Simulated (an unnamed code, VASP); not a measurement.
**ZnCd3Te2: VASP beside the unnamed code**

INCAR

```
SYSTEM = ZnCd3Te2
  PREC = Accurate
  ENCUT = 600
  EDIFF = 1E-7
  ISMEAR = 0
  SIGMA = 0.1
  LREAL = .FALSE.
  LASPH = .TRUE.
  NELM = 80
  ALGO = Fast
  ISIF = 3
  LWAVE = .FALSE.
  LCHARG = .FALSE.
  GGA = PE
  IBRION = 2
  NSW = 90
  EDIFFG = -0.04
```

The input KPOINTS:

```
regular mesh
0
G
  3 3 6
  0 0 0
```

POSCAR

```
ZnCd3Te2
1.0
    6.6792261700      0.0000000000      0.0000000000
   -3.3396130800      5.7843795400      0.0000000000
    0.0000000000      0.0000000000      3.7189334400
Zn Cd Te
1 3 2
Direct
    0.0000000000      0.0000000000      0.0000000000
    0.5000000000      0.0000000000      0.5000000000
    0.5000000000      0.5000000000      0.5000000000
    0.0000000000      0.5000000000      0.5000000000
    0.3333333300      0.6666666700      0.0000000000
    0.6666666700      0.3333333300      0.0000000000
```

Input for the unnamed code:

```yaml
crystal:
  lattice:
    - [6.67922617, 0.0, 0.0]
    - [-3.33961308, 5.78437954, 0.0]
    - [0.0, 0.0, 3.71893344]
  atoms:
    - { symbol: Zn, position: [0.0, 0.0, 0.0] }
    - { symbol: Cd, position: [0.5, 0.0, 0.5] }
    - { symbol: Cd, position: [0.5, 0.5, 0.5] }
    - { symbol: Cd, position: [0.0, 0.5, 0.5] }
    - { symbol: Te, position: [0.33333333, 0.66666667, 0.0] }
    - { symbol: Te, position: [0.66666667, 0.33333333, 0.0] }
basis:
  ecutwfc: 420
kpoints:
  mp_grid: { grid: [3, 3, 6] }
hamiltonian:
  xc: pbe
scf:
  occupations: { method: gaussian, width: 0.1 }
  lower_state_search: "off"
output:
  forces: true
  stress: true
  eigenvalues: true
relax:
  adjacent_minimum: "off"
  f_tol: 0.04
  max_steps: 70
  cell: { stress_tol: 0.4 }
```

Change from the starting cell: species swapped into the CeB2Rh3 type (P6/mmm, No. 191).

Alike in both runs: task relaxation of cell and atoms; functional PBE; k mesh 3 × 3 × 6; occupations gaussian, width 0.1 eV; no spin polarisation.

```csv
,VASP,unnamed code
version,VASP 6.6.1,unnamed code
potentials or method,"VASP PAW PBE potentials, release 64 (Zn, Cd, Te), cutoff 600 eV","scalar-relativistic, plane waves, PAW"
valence electrons in the cell,60,104
```

```csv
,VASP,unnamed code,unnamed code less VASP
"gap on the k mesh at the Fermi level, each at its own relaxed structure (eV)",none,none,-
relaxed volume (Å³/atom),34.21,33.98,-0.228
relaxed cell length with the largest relative difference (Å),7.474,7.452,-0.0221
```

A gap of «none» marks a metal or a gap that the smearing closes. VASP's potentials hold 60 valence electrons a cell and the unnamed code's 104, so a difference there can come from the potentials and not from the codes.

The k mesh is coarse, so the values compare programs but aren't converged. Spin-orbit coupling is off throughout. Noted on VASP's run: the volume moved by over 15 %.

Cost of the runs:

|  | VASP | unnamed code |
| --- | --- | --- |
| wall time | not given | 193 s |
| run on | 1 core | 1 thread |
| processor | Intel Xeon 6975P-C (Granite Rapids) | Intel Xeon at 2.5 GHz (Skylake/Cascade Lake) |
| launch command | `mpirun -np 1 vasp_std > vasp.out` | `dft run input.yaml --threads 1 --pin off --max-ram 2560MiB --backend cpu --events-out ev --progress --plain --runs-dir out` |

Each time is that of a single run on a host shared with other jobs, which can slow it. The unnamed code's time covers its whole relaxation, of 8 steps. The unnamed code was a development build.
